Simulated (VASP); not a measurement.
A run of VASP 6.6.1:

The input INCAR:

```
  ALGO = Normal
  EDIFF = 1E-6
  ENCUT = 500
  GGA = PE
  GGA_COMPAT = False
  ISIF = 2
  ISMEAR = 0
  LASPH = True
  LCHARG = False
  LREAL = False
  LWAVE = False
  NBANDS = 14
  NELM = 120
  PREC = Accurate
  SIGMA = 0.02
```

The input KPOINTS:

```
k-points
0
Gamma
  6 6 6
```

Contents of POSCAR:

```
NaI
1.0
    0.0000000000      3.2580909117      3.2580909117
    3.2580909117      0.0000000000      3.2580909117
    3.2580909117      3.2580909117      0.0000000000
Na I
1 1
Direct
    0.0000000000      0.0000000000      0.0000000000
    0.5000000000      0.5000000000      0.5000000000
```

Potentials or basis: VASP PAW PBE potentials, release 64 (Na_pv, I).

Command:

```console
$ cat potpaw_PBE.64/Na_pv/POTCAR potpaw_PBE.64/I/POTCAR > POTCAR
$ mpirun -np 1 vasp_std > vasp.out
```

Hardware: 1 thread of Intel(R) Xeon(R) Platinum 8488C (Sapphire Rapids) (shared host).

**Question.** Estimate the wall time of this run.

**Answer.** Wall time 14 s on 1 thread of Intel(R) Xeon(R) Platinum 8488C (Sapphire Rapids), with other jobs on the host, peak memory 0.2 GiB. Counts: scf iterations 11, k points 16.
